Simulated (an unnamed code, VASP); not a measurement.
**Two plane-wave programs on LaB6**

```
La B
1.0
     4.11319    0.00000    0.00000
     0.00000    4.11319    0.00000
     0.00000    0.00000    4.11319
La B
1 6
Direct
  0.00000 0.00000 0.00000
  0.20700 0.50000 0.50000
  0.50000 0.20700 0.50000
  0.79300 0.50000 0.50000
  0.50000 0.79300 0.50000
  0.50000 0.50000 0.20700
  0.50000 0.50000 0.79300
```

Alike in both runs: task single point; functional r2SCAN; k mesh 5 × 5 × 5; occupations methfessel-paxton of order 1, width 0.025 eV; no spin polarisation.

|  | VASP | unnamed code |
| --- | --- | --- |
| version | VASP 6.6.1 | unnamed code |
| potentials or method | VASP PAW PBE potentials, release 64 (La, B) | PAW plane waves |
| plane-wave cutoff (eV) | 550 | 500 |
| valence electrons in the cell | 29 | 29 |

```tsv
	VASP	unnamed code	unnamed code less VASP
gap on the k mesh at the Fermi level (eV)	none	none	-
pressure (GPa)	7.8	7.7	-0.06
rms of the force components (eV/Å)	1.106	1.076	-0.0301
```

VASP's potentials were made for PBE, not for r2SCAN. Atom by atom the forces differ by 0.030 eV/Å (rms over components). A gap of «none» marks a metal or a gap that the smearing closes.

Spin-orbit coupling is off throughout.

Cost of the runs:

- unnamed code: 4.2 s of wall time on 1 thread of an Arm Neoverse V1, started by `dft run input.yaml --threads 1 --pin off --max-ram 2560MiB --backend cpu --events-out ev --progress --plain --runs-dir out`.

Each run was timed once on a shared host, so it is rough. A time includes anything else that the run computed. The unnamed code was a development build. These times show the scale of the cost.
